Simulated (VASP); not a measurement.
A run of VASP 6.6.1:

POSCAR

```
Ta2N
1.0
    3.1128615060      0.0000000000      0.0000000000
   -1.5564307530      2.6958171426      0.0000000000
    0.0000000000      0.0000000000      4.8698410000
Ta N
2 1
Direct
    0.3333333333      0.6666666667      0.2547110000
    0.6666666667      0.3333333333      0.7452890000
    0.0000000000      0.0000000000      0.0000000000
```

The input INCAR.step1:

```
SYSTEM = Ta2N
PREC = Accurate
ENCUT = 770
ISMEAR = -1
SIGMA = 0.05
LREAL = .FALSE.
LASPH = .TRUE.
NELM = 120
NBANDS = 22
GGA = PE
ALGO = Normal
EDIFF = 1E-5
LWAVE = .TRUE.
LCHARG = .FALSE.
GGA_COMPAT = .FALSE.
```

INCAR.step2

```
SYSTEM = Ta2N
PREC = Accurate
ENCUT = 770
EDIFF = 1E-6
ISMEAR = -1
SIGMA = 0.05
LREAL = .FALSE.
LASPH = .TRUE.
NELM = 120
ALGO = Normal
ISIF = 2
LWAVE = .FALSE.
LCHARG = .TRUE.
METAGGA = R2SCAN
LMIXTAU = .TRUE.
IVDW = 12
VDW_S6 = 1.0
VDW_S8 = 0.78981345
VDW_A1 = 0.49484001
VDW_A2 = 5.73083694
LELF = .TRUE.
LVHAR = .TRUE.
NBANDS = 22
ISTART = 1
GGA_COMPAT = .FALSE.
```

The input KPOINTS:

```
regular mesh
0
G
  10 10 6
  0 0 0
```

Potentials or basis: VASP PAW PBE potentials, release 64 (Ta_sv_GW, N).

Run with:

```sh
$ cat potpaw_PBE.64/Ta_sv_GW/POTCAR potpaw_PBE.64/N/POTCAR > POTCAR
$ cp INCAR.step1 INCAR
$ mpirun -np 1 vasp_std > vasp.out
$ cp INCAR.step2 INCAR
$ mpirun -np 1 vasp_std > vasp.out
```

Hardware: 1 thread of AMD EPYC 7R43 64-Core Processor (Zen 3), on a shared host.

Problem. How long does it take, and how much memory?

Solution. Run time: 8.9 min on 1 thread of AMD EPYC 7R43 64-Core Processor (Zen 3), with other jobs on the host, peak memory 0.26 GiB. Counts: k points 72.
